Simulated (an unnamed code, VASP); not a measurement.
# GaP in VASP and in the unnamed code

```
Ga P
1.0
    -0.10052    2.73389    2.73389
     2.73389   -0.10052    2.73389
     2.73389    2.73389   -0.10052
Ga P
1 1
Cartesian
  -0.0116 -0.0116 -0.0116
  1.3534 1.3534 1.3534
```

Change from the starting cell: epitaxial_111 strain +4.0%.

Alike in both runs: task single point; functional PBE; k mesh 8 × 8 × 8; occupations fermi-dirac, width 0.02 eV; no spin polarisation.

|  | VASP | unnamed code |
| --- | --- | --- |
| version | VASP 6.6.1 | unnamed code |
| potentials or method | VASP PAW PBE potentials, release 64 (Ga_d, P) | plane waves, PAW |
| plane-wave cutoff (eV) | 520 | 420 |
| valence electrons in the cell | 18 | 18 |

The unnamed code gave:

```
gap on the k mesh at the Fermi level (eV)                     : 0.81
pressure (GPa)                                                : -2.2
traceless stress, the component that is largest in VASP (GPa) : 2.22
rms of the force components (eV/Å)                            : 0.021
```

What did VASP give for the same quantities?

gap on the k mesh at the Fermi level (eV): 0.80; pressure (GPa): -2.3; traceless stress, the component that is largest in VASP (GPa): 2.21; rms of the force components (eV/Å): 0.019.

Atom by atom the forces differ by 0.002 eV/Å (rms over components).

Run times:

- unnamed code: 1.6 s of wall time on 2 threads of an AMD EPYC 7R13 (Zen 3), started by `dft run input.yaml --threads 2 --pin off --max-ram 29491MiB --backend cpu --events-out ev --progress --plain --runs-dir out`.

Each run was timed once on a shared host, so it is rough. A run may also have computed things that aren't shown. The unnamed code was a development build.
